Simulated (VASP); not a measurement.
BeTe: single point with PBE

BeTe:

```
CELL_PARAMETERS angstrom
0.01340 2.82788 2.82788
2.82788 0.01340 2.82788
2.82788 2.82788 0.01340
ATOMIC_POSITIONS crystal
Be 0.00026 0.00026 0.00026
Te 0.24974 0.24974 0.24974
```

This cell differs from its parent crystal: epitaxial 111 strain -0.5%.

| Quantity | Value |
| --- | --- |
| Program | VASP 6.6.1 |
| Task | single point |
| Functional | PBE |
| Potentials or basis | VASP PAW PBE potentials, release 64 (Be, Te) |
| Cutoff | 520 eV |
| k mesh | 8 × 8 × 8 |
| Occupations | fermi-dirac, width 0.02 eV |
| Spin | no spin polarisation |

```
Pressure               : 0.8 GPa
Band gap on the k mesh : 1.97 eV (least direct gap 3.53 eV)
```

Forces on the atoms (eV/Å):
```
Be   0.001  0.001  0.001
Te  -0.001 -0.001 -0.001
```

Stress tensor (GPa, compression positive):
```
 0.80 -0.24 -0.24
-0.24  0.80 -0.24
-0.24 -0.24  0.80
```

Levels at points of the mesh, in eV from the valence-band top:
| k point | band 2 | band 3 | band 4 | band 5 | band 6 | band 7 |
| --- | --- | --- | --- | --- | --- | --- |
| (0.00, 0.00, 0.00) | -0.05 | 0.00 | 0.00 | 3.53 | 3.62 | 3.62 |
| (0.50, 0.00, 0.00) | -5.52 | -1.16 | -1.14 | 3.02 | 4.55 | 4.58 |
| (0.50, 0.50, 0.00) | -5.10 | -2.67 | -2.62 | 1.97 | 2.66 | 9.64 |
| (0.50, 0.50, 0.50) | -5.53 | -1.11 | -1.11 | 3.10 | 4.60 | 4.60 |

Run time: 13 s on 1 thread of Intel(R) Xeon(R) 6975P-C (Granite Rapids), on a shared host, peak memory 0.19 GiB.

Caveat: the cell differs from its parent crystal (epitaxial 111 strain -0.5%); spin-orbit coupling is left out, which moves the levels of the heavy elements. A k mesh can miss the band edges.
